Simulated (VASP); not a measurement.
# CaBeF2 (Fd-3m) in VASP: further runs

Runs on CaBeF2. Level: PBE. Tasks: relaxation of cell and atoms, single point.

Program: VASP 6.6.1. These are calculated values, not measurements. Logs are shortened: lines on timing, memory, paths and dates and some standing lists are left out, and cuts for length are marked.

## 1. The cell of the first run

It takes space group Fd-3m (No. 227, cubic). The conventional cell has a = 6.609 Å, b = 6.609 Å, c = 6.609 Å, α = 90.00°, β = 90.00°, γ = 90.00°. Ca (site symmetry -43m) has 12 F at 2.74 Å and 10 Be at 2.86 to 3.30 Å and 4 Ca at 2.86 Å within 3.6 Å. Within 1.9 Å of Be (site symmetry -43m) lie 4 F at 1.43 Å. Within 1.9 Å of F (site symmetry -3m) lie 2 Be at 1.43 Å.

The cell was generated, and may not be a known phase.

## 2. Relaxation of cell and atoms, PBE

Input file INCAR:

```
SYSTEM = CaBeF2
ALGO = Normal ; EDIFF = 1E-7
EDIFFG = -0.04 ; ENCUT = 600
GGA = PE ; IBRION = 2
ISIF = 3 ; ISMEAR = 0
LASPH = .TRUE. ; LCHARG = .FALSE.
LREAL = .FALSE. ; LWAVE = .FALSE.
NELM = 80 ; NSW = 90
PREC = Accurate ; SIGMA = 0.1
```

Input file KPOINTS:

```
k-points
0
G
  4 4 4
  0 0 0
```

Input file POSCAR:

```
CaBeF2
1.0
    0.0000000000      3.3043509400      3.3043509400
    3.3043509400      0.0000000000      3.3043509400
    3.3043509400      3.3043509400      0.0000000000
Ca Be F
2 2 4
Direct
    0.0000000000      0.0000000000      0.0000000000
    0.2500000000      0.2500000000      0.2500000000
    0.5000000000      0.5000000000      0.5000000000
    0.7500000000      0.7500000000      0.7500000000
    0.1250000000      0.6250000000      0.6250000000
    0.6250000000      0.1250000000      0.6250000000
    0.6250000000      0.6250000000      0.1250000000
    0.6250000000      0.6250000000      0.6250000000
```

Potentials or basis: VASP PAW PBE potentials, release 64 (Ca_sv, Be, F).

On the command line:

```
$ cat potpaw_PBE.64/Ca_sv/POTCAR potpaw_PBE.64/Be/POTCAR potpaw_PBE.64/F/POTCAR > POTCAR
$ mpirun -np 1 vasp_std > vasp.out
```

OUTCAR:

```text
SYSTEM = CaBeF2
   EDIFF = 1E-7
   EDIFFG = -0.04
   ENCUT = 600
   GGA = PE
   IBRION = 2
   ISIF = 3
   ISMEAR = 0
   LASPH = .TRUE.
   LREAL = .FALSE.
   NELM = 80
   NSW = 90
   PREC = Accurate

 ion  position               nearest neighbor table
   1  0.000  0.000  0.000-   2 2.86   2 2.86   2 2.86   2 2.86
   2  0.250  0.250  0.250-   1 2.86   1 2.86   1 2.86   1 2.86
   3  0.500  0.500  0.500-   8 1.43   6 1.43   7 1.43   5 1.43
   4  0.750  0.750  0.750-   8 1.43   6 1.43   7 1.43   5 1.43
   5  0.125  0.625  0.625-   3 1.43   4 1.43
   6  0.625  0.125  0.625-   3 1.43   4 1.43
   7  0.625  0.625  0.125-   3 1.43   4 1.43
   8  0.625  0.625  0.625-   3 1.43   4 1.43

  LATTYP: Found a face centered cubic cell.
 ALAT       =     6.6087018800

  Lattice vectors:

 A1 = (   0.0000000000,   3.3043509400,   3.3043509400)
 A2 = (   3.3043509400,   0.0000000000,   3.3043509400)
 A3 = (   3.3043509400,   3.3043509400,   0.0000000000)

Analysis of symmetry for initial positions (statically):
=====================================================================
 Subroutine PRICEL returns:
 Original cell was already a primitive cell.

 Routine SETGRP: Setting up the symmetry group for a
 face centered cubic supercell.

 Subroutine GETGRP returns: Found 48 space group operations
 (whereof 24 operations were pure point group operations)
 out of a pool of 48 trial point group operations.

The static configuration has the point symmetry T_d .
 The point group associated with its full space group is O_h .

Analysis of symmetry for dynamics (positions and initial velocities):
=====================================================================
 Subroutine PRICEL returns:
 Original cell was already a primitive cell.

 Routine SETGRP: Setting up the symmetry group for a
 face centered cubic supercell.

 Subroutine GETGRP returns: Found 48 space group operations
 (whereof 24 operations were pure point group operations)
 out of a pool of 48 trial point group operations.

The dynamic configuration has the point symmetry T_d .
 The point group associated with its full space group is O_h .

 Subroutine INISYM returns: Found 48 space group operations
 (whereof 24 operations are pure point group operations),
 and found     1 'primitive' translations

----------------------------------------------------------------------------------------

                                     Primitive cell

  volume of cell :      72.1587

  direct lattice vectors                    reciprocal lattice vectors
     0.000000000  3.304350940  3.304350940    -0.151315647  0.151315647  0.151315647
     3.304350940  0.000000000  3.304350940     0.151315647 -0.151315647  0.151315647
     3.304350940  3.304350940  0.000000000     0.151315647  0.151315647 -0.151315647

  length of vectors
     4.673057914  4.673057914  4.673057914     0.262086388  0.262086388  0.262086388

  position of ions in fractional coordinates (direct lattice)
     0.000000000  0.000000000  0.000000000
     0.250000000  0.250000000  0.250000000
     0.500000000  0.500000000  0.500000000
     0.750000000  0.750000000  0.750000000
     0.125000000  0.625000000  0.625000000
     0.625000000  0.125000000  0.625000000
     0.625000000  0.625000000  0.125000000
     0.625000000  0.625000000  0.625000000

  ion indices of the primitive-cell ions
   primitive index   ion index
                 1           1
                 2           2
                 3           3
                 4           4
                 5           5
                 6           6
                 7           7
                 8           8

----------------------------------------------------------------------------------------

 KPOINTS: k-points

Automatic generation of k-mesh.
 Grid dimensions read from file:
 generate k-points for:    4    4    4

 Generating k-lattice:

  Cartesian coordinates                     Fractional coordinates (reciprocal lattice)
    -0.037828912  0.037828912  0.037828912     0.250000000  0.000000000  0.000000000
     0.037828912 -0.037828912  0.037828912     0.000000000  0.250000000  0.000000000
     0.037828912  0.037828912 -0.037828912     0.000000000  0.000000000  0.250000000

  Length of vectors
     0.065521597  0.065521597  0.065521597

  Shift w.r.t. Gamma in fractional coordinates (k-lattice)
     0.000000000  0.000000000  0.000000000

 Subroutine IBZKPT returns following result:
 ===========================================

 Found      8 irreducible k-points:

 Following reciprocal coordinates:
            Coordinates               Weight
  0.000000  0.000000  0.000000      1.000000
  0.250000  0.000000  0.000000      8.000000
  0.500000  0.000000  0.000000      4.000000
  0.250000  0.250000  0.000000      6.000000
  0.500000  0.250000  0.000000     24.000000
 -0.250000  0.250000  0.000000     12.000000
  0.500000  0.500000  0.000000      3.000000
 -0.250000  0.500000  0.250000      6.000000
   k-points           NKPTS =      8   k-points in BZ     NKDIM =      8   number of bands    NBANDS=     31
   number of dos      NEDOS =    301   number of ions     NIONS =      8
   total plane-waves  NPLWV =  64000
   dimension x,y,z NGX =    40 NGY =   40 NGZ =   40
   dimension x,y,z NGXF=    80 NGYF=   80 NGZF=   80
   ions per type =               2   2   4
   NGX,Y,Z   is equivalent  to a cutoff of  14.23, 14.23, 14.23 a.u.
   NGXF,Y,Z  is equivalent  to a cutoff of  28.46, 28.46, 28.46 a.u.
 SYSTEM =  CaBeF2
   PREC   = accura    normal or accurate (medium, high low for compatibility)
   ISTART =      0    job   : 0-new  1-cont  2-samecut
   ICHARG =      2    charge: 1-file 2-atom 10-const
   ISPIN  =      1    spin polarized calculation?
   LNONCOLLINEAR =      F non collinear calculations
   LSORBIT =      F    spin-orbit coupling
   LASPH  =      T    aspherical Exc in radial PAW
   ENCUT  =  600.0 eV  44.10 Ry    6.64 a.u.   9.33  9.33  9.33*2*pi/ulx,y,z
   NELM   =     80;   NELMIN=  2; NELMDL= -5     # of ELM steps
   EDIFF  = 0.1E-06   stopping-criterion for ELM
   LREAL  =      F    real-space projection
   EDIFFG = -.4E-01   stopping-criterion for IOM
   NSW    =     90    number of steps for IOM
   IBRION =      2    ionic relax: 0-MD 1-quasi-New 2-CG
   NFREE  =      1    steps in history (QN), initial steepest desc. (CG)
   ISIF   =      3    stress and relaxation
   ISYM   =      2    0-nonsym 1-usesym 2-fastsym
   POTIM  = 0.5000    time-step for ionic-motion
   TEBEG  =    0.0;   TEEND  =   0.0 temperature during run
   PSTRESS=    0.0 pullay stress
   NELECT =      52.0000    total number of electrons
   NUPDOWN=      -1.0000    fix difference up-down
   EMIN   =  10.00;   EMAX   =-10.00  energy-range for DOS
   EFERMI =   0.00;   METHOD = LEGACY
   ISMEAR =     0;   SIGMA  =   0.10  broadening in eV -4-tet -1-fermi 0-gaus
   EFERMI_NEDOS =   21; number of points for ismear=-14 and -15
   IALGO  =     38    algorithm
   IMIX   =      4    mixing-type and parameters
     AMIX     =   0.40;   BMIX     =  1.00
     AMIX_MAG =   1.60;   BMIX_MAG =  1.00
  volume/ion in A,a.u.               =       9.02        60.87
  Fermi-wavevector in a.u.,A,eV,Ry     =   1.467731  2.773609 29.310134  2.154234
  Thomas-Fermi vector in A             =   2.583314
   LORBIT       =      0    0 simple, 1 ext, 2 COOP (PROOUT), +10 PAW based schemes
   GGA     = PE    functional components
   LHFCALC =     F    Hartree Fock is set to
   AEXX    =    0.0000 exact exchange contribution
   IVDW    =     0    specifies the selected vdW correction
   LEPSILON=     F    determine dielectric tensor
   LRPA    =     F    only Hartree local field effects (RPA)
 conjugate gradient relaxation of ions
 non-spin polarized calculation
 Gauss-broadening in eV      SIGMA  =   0.10
  energy-cutoff  :      600.00
  volume of cell :       72.16
 maximum number of plane-waves:      2450
 NGX is ok and might be reduce to    40

--------------------------------------- Ionic step        1  -------------------------------------------

 number of electron      52.0000008 magnetization

 Free energy of the ion-electron system (eV)
  ---------------------------------------------------
  ext. energy  EPLUGINS =         0.00000000
  ---------------------------------------------------
  free energy    TOTEN  =       -23.46250430 eV

  energy without entropy =      -23.42193821  energy(sigma->0) =      -23.44222126

 E-fermi :  10.5339     XC(G=0): -11.5228

 val. band max:       10.5254109272   @ k =   0.5000   0.2500   0.0000
 cond. band min:      10.5347627972   @ k =  -0.2500   0.2500   0.0000
 fundamental gap:      0.0093518700
 Fermi energy:        10.5339284634

 k-point     1 :       0.0000    0.0000    0.0000
  band No.  band energies     occupation
      1     -31.5303      2.00000
      2     -31.1191      2.00000
      3     -22.3470      2.00000
      4     -21.0941      2.00000
      5     -21.0941      2.00000
      6     -21.0941      2.00000
[... 23 lines left out ...]
     30      11.7041      0.00000
     31      13.4517      0.00000
[... 342 lines left out ...]
 POSITION                                       TOTAL-FORCE (eV/Angst)
 -----------------------------------------------------------------------------------
     -0.00000      0.00000      0.00000        -0.000000     -0.000000      0.000000
      1.96383      1.96383      1.96383        -0.000000     -0.000000      0.000000
      3.92766      3.92766      3.92766         0.000000      0.000000      0.000000
      5.89149      5.89149      5.89149        -0.000000     -0.000000     -0.000000
      4.90957      2.94574      2.94574        -0.000000     -0.000000      0.000000
      2.94574      4.90957      2.94574        -0.000000     -0.000000      0.000000
      2.94574      2.94574      4.90957        -0.000000     -0.000000      0.000000
      4.90957      4.90957      4.90957        -0.000000     -0.000000      0.000000
 -----------------------------------------------------------------------------------
    total drift:                                0.000000      0.000000      0.000000

  FREE ENERGIE OF THE ION-ELECTRON SYSTEM (eV)
  ---------------------------------------------------
  free  energy   TOTEN  =       -32.0045655309 eV

  energy  without entropy=      -31.9800873875  energy(sigma->0) =      -31.99232646

--------------------------------------- Ionic step        4  -------------------------------------------

 number of electron      51.9999960 magnetization

 Free energy of the ion-electron system (eV)
  ---------------------------------------------------
  ext. energy  EPLUGINS =         0.00000000
  ---------------------------------------------------
  free energy    TOTEN  =       -32.00704871 eV

  energy without entropy =      -31.98235314  energy(sigma->0) =      -31.99470092

 E-fermi :   5.2093     XC(G=0):  -9.1499

 val. band max:        5.1882519151   @ k =  -0.2500   0.5000   0.2500
 cond. band min:       5.2752304497   @ k =   0.5000   0.5000   0.0000
 fundamental gap:      0.0869785346
 Fermi energy:         5.2093170551

 k-point     1 :       0.0000    0.0000    0.0000
  band No.  band energies     occupation
      1     -37.5201      2.00000
      2     -37.4672      2.00000
      3     -22.9522      2.00000
      4     -22.4603      2.00000
      5     -22.4603      2.00000
      6     -22.4603      2.00000
[... 23 lines left out ...]
     30       6.3167      0.00000
     31       7.0580      0.00000
[... 249 lines left out ...]
 VOLUME and BASIS-vectors are now :
 -----------------------------------------------------------------------------
  energy-cutoff  :      600.00
  volume of cell :      122.34
      direct lattice vectors                 reciprocal lattice vectors
    -0.000000000  3.940123818  3.940123818    -0.126899565  0.126899565  0.126899565
     3.940123818 -0.000000000  3.940123818     0.126899565 -0.126899565  0.126899565
     3.940123818  3.940123818  0.000000000     0.126899565  0.126899565 -0.126899565

 POSITION                                       TOTAL-FORCE (eV/Angst)
 -----------------------------------------------------------------------------------
      7.88025      3.94012      3.94012         0.000000      0.000000      0.000000
      1.97006      1.97006      1.97006         0.000000      0.000000      0.000000
      3.94012      3.94012      3.94012         0.000000      0.000000      0.000000
      5.91019      5.91019      5.91019        -0.000000     -0.000000     -0.000000
      4.92515      2.95509      2.95509         0.000000      0.000000      0.000000
      2.95509      4.92515      2.95509         0.000000      0.000000      0.000000
      2.95509      2.95509      4.92515         0.000000      0.000000      0.000000
      4.92515      4.92515      4.92515         0.000000      0.000000      0.000000
 -----------------------------------------------------------------------------------
    total drift:                                0.000000      0.000000      0.000000

  FREE ENERGIE OF THE ION-ELECTRON SYSTEM (eV)
  ---------------------------------------------------
  free  energy   TOTEN  =       -32.0070487096 eV

  energy  without entropy=      -31.9823531356  energy(sigma->0) =      -31.99470092

 reached required accuracy - stopping structural energy minimisation
```

It took 59 s on 1 thread of Intel Xeon 6975P-C (Granite Rapids), shared host; peak memory 0.25 GiB.

What came out:

| Property | Result |
| --- | --- |
| Free energy | -32.0070 eV |
| Relaxed volume | 15.29 Å³/atom |
| Relaxed cell | a = 5.572 Å, b = 5.572 Å, c = 5.572 Å, α = 60.00°, β = 60.00°, γ = 60.00° |
| Space group after relaxing (to 0.1 Å) | Fd-3m (No. 227) |
| Energy gained by relaxing | 1068.1 meV/atom |
| Ionic steps | 4 |
| Pressure after relaxing | 0.0 GPa |
| Band gap on the k mesh | zero (bands 26 and 27 overlap by 0.32 eV) |

The path:
```csv
step,energy change (eV),largest force (eV/Å),pressure (GPa),volume (Å³)
1,0.0000,0.0000,74.78,72.16
2,-8.5209,0.0000,-2.21,125.66
3,-8.5421,0.0000,0.74,121.18
4,-8.5445,0.0000,-0.05,122.34
```

Final structure:
```xyz
8
Lattice="0.0000 3.9401 3.9401 3.9401 0.0000 3.9401 3.9401 3.9401 0.0000" Properties=species:S:1:pos:R:3 pbc="T T T"
Ca    7.8802    3.9401    3.9401
Ca    1.9701    1.9701    1.9701
Be    3.9401    3.9401    3.9401
Be    5.9102    5.9102    5.9102
F     4.9252    2.9551    2.9551
F     2.9551    4.9252    2.9551
F     2.9551    2.9551    4.9252
F     4.9252    4.9252    4.9252
```

Caveat: the k points lie up to 0.35 Å⁻¹ apart in the final cell; the volume moved by over 15 % at a fixed basis, so the end points are rough.

## 3. Single point, PBE

This run uses another cell than the first one, of 16.32 Å³/atom.

Input file INCAR:

```
PREC     = Accurate       # precision mode
ENCUT    = 520            # plane-wave cutoff, eV
EDIFF    = 1E-6           # SCF threshold, eV
ISMEAR   = 0              # smearing method
SIGMA    = 0.1            # smearing width, eV
LREAL    = False          # projectors in reciprocal space
LASPH    = True           # aspherical terms in the spheres
NELM     = 100            # most SCF steps
ALGO     = Normal         # electronic algorithm
ISIF     = 2              # what is computed and relaxed
LWAVE    = False          # write WAVECAR
LCHARG   = True           # write CHGCAR
GGA      = PE             # functional
LELF     = True           # ELF
LVHAR    = True         
NBANDS   = 36             # bands
```

Input file KPOINTS:

```
regular mesh
0
Gamma
  8 8 8
```

Input file POSCAR:

```
CaBeF2
1.0
    0.0000000000      4.0264001244      4.0264001244
    4.0264001244      0.0000000000      4.0264001244
    4.0264001244      4.0264001244      0.0000000000
Ca Be F
2 2 4
Direct
    0.5000000000      0.5000000000      0.5000000000
    0.7500000000      0.7500000000      0.7500000000
    0.0000000000      0.0000000000      0.0000000000
    0.2500000000      0.2500000000      0.2500000000
    0.6250000000      0.1250000000      0.1250000000
    0.1250000000      0.6250000000      0.1250000000
    0.1250000000      0.1250000000      0.6250000000
    0.1250000000      0.1250000000      0.1250000000
```

Potentials or basis: VASP PAW PBE potentials, release 64 (Ca_sv, Be, F).

On the command line:

```
$ cat potpaw_PBE.64/Ca_sv/POTCAR potpaw_PBE.64/Be/POTCAR potpaw_PBE.64/F/POTCAR > POTCAR
$ mpirun -np 1 vasp_std > vasp.out
```

Wall time 68 s (1 thread of Intel Xeon 6975P-C (Granite Rapids), shared host); peak memory 0.32 GiB.

The run converged. Its results:

```
Free energy            : -32.4360 eV
Pressure               : -0.1 GPa
Band gap on the k mesh : zero (bands 26 and 27 overlap by 0.48 eV)
```

Levels at points of the mesh, in eV from the Fermi level:
| k point | band 22 | band 23 | band 24 | band 25 | band 26 | band 27 | band 28 | band 29 | band 30 | band 31 |
| --- | --- | --- | --- | --- | --- | --- | --- | --- | --- | --- |
| (0.00, 0.00, 0.00) | -7.63 | -7.63 | -7.63 | -3.37 | 0.34 | 0.34 | 0.34 | 1.13 | 1.13 | 1.80 |
| (0.50, 0.00, 0.00) | -7.96 | -7.96 | -7.63 | -1.43 | -0.89 | 0.15 | 0.73 | 0.73 | 0.75 | 0.75 |
| (0.50, 0.50, 0.00) | -8.17 | -7.83 | -7.83 | -0.72 | -0.72 | 0.12 | 0.12 | 0.70 | 0.70 | 1.83 |

The gap in the log of VASP goes by the Fermi energy; the results here count the filled bands.